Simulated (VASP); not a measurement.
Here is a VASP 6.6.1 calculation.

Contents of INCAR:

```
SYSTEM = YTe
PREC     = Accurate       ! precision mode
ENCUT    = 500            ! plane-wave cutoff, eV
EDIFF    = 1E-6           ! SCF threshold, eV
ISMEAR   = -1             ! smearing method
SIGMA    = 0.05           ! smearing width, eV
LREAL    = .FALSE.        ! projectors in reciprocal space
LASPH    = .TRUE.         ! aspherical terms in the spheres
NELM     = 120            ! most SCF steps
ALGO     = Normal         ! electronic algorithm
ISIF     = 2              ! what is computed and relaxed
LWAVE    = .FALSE.        ! write WAVECAR
LCHARG   = .TRUE.         ! write CHGCAR
LELF     = .TRUE.         ! ELF
LVHAR    = .TRUE.       
NBANDS   = 16             ! bands
GGA_COMPAT= .FALSE.
```

Contents of KPOINTS:

```
regular mesh
0
G
  9 9 9
  0 0 0
```

The input POSCAR:

```
YTe
1.0
    0.0000000000      3.0400000000      3.0400000000
    3.0400000000      0.0000000000      3.0400000000
    3.0400000000      3.0400000000      0.0000000000
Y Te
1 1
Direct
    0.4700000000      0.4700000000      0.5300000000
    0.0300000000      0.0300000000     -0.0300000000
```

Potentials or basis: VASP PAW LDA potentials, release 64 (Y_sv, Te).

The run is started by

```console
$ cat potpaw_LDA.64/Y_sv/POTCAR potpaw_LDA.64/Te/POTCAR > POTCAR
$ mpirun -np 1 vasp_std > vasp.out
```

Task: Predict the band gap on the k mesh.

Result: Zero (an odd number of electrons rules out a gap without spin polarisation).

Task: Predict the pressure.

Result: 2.4 GPa.

Task: Estimate the largest force.

Result: 2.840 eV/Å.

Forces in eV/Å, atoms in the order of the input:
```
Y    0.000  0.000  2.840
Te   0.000  0.000 -2.840
```

Caveat: the cell differs from its parent crystal (shortest bond scaled by 0.88); the stress differs along the axes, from -2 to 12 GPa; spin-orbit coupling is left out, which moves the levels of the heavy elements; an odd number of electrons without spin polarisation forces a metal; a magnetic or distorted state may lie lower.

The LDA single point behind this (2 atoms in its input) took 32 s (wall time) on one MPI rank of Intel Xeon 8481C. The host was shared, so the time is rough.
